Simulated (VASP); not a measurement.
A run of VASP 6.6.1 is set up as follows.

INCAR

```
SYSTEM = ZnBi3
PREC = Accurate
ENCUT = 520
EDIFF = 1E-7
ISMEAR = 0
SIGMA = 0.1
LREAL = .False.
LASPH = .True.
NELM = 100
ALGO = Fast
ISIF = 2
LWAVE = .False.
LCHARG = .False.
GGA = PS
NBANDS = 36
```

File KPOINTS:

```
regular mesh
0
Gamma
  10 10 10
  0 0 0
```

File POSCAR:

```
ZnBi3
1.0
    4.8186332948      0.0000000000      0.0000000000
    0.0000000000      4.8186332948      0.0000000000
    0.0000000000      0.0000000000      4.8186332948
Zn Bi
1 3
Direct
    0.0000000000      0.0000000000      0.0000000000
    0.0000000000      0.5000000000      0.5000000000
    0.5000000000      0.0000000000      0.5000000000
    0.5000000000      0.5000000000      0.0000000000
```

Potentials or basis: VASP PAW PBE potentials, release 64 (Zn, Bi_d).

The run is started by

```sh
$ cat potpaw_PBE.64/Zn/POTCAR potpaw_PBE.64/Bi_d/POTCAR > POTCAR
$ mpirun -np 1 vasp_std > vasp.out
```

Task: What does it give for the pressure?

Result: -1.1 GPa.

Task: Estimate the band gap on the k mesh.

Result: Zero (an odd number of electrons rules out a gap without spin polarisation).

Caveat: the cell differs from its parent crystal (strained); the PAW data sets were made with another functional, which shifts forces and pressure a little; spin-orbit coupling is left out, which moves the levels of the heavy elements.

Time and hardware: the PBEsol single point behind this (4 atoms in its input) needed 3.3 min of wall time on one MPI rank of Intel Xeon Platinum 8375C (Ice Lake). The host was shared with other jobs, which can slow a run.
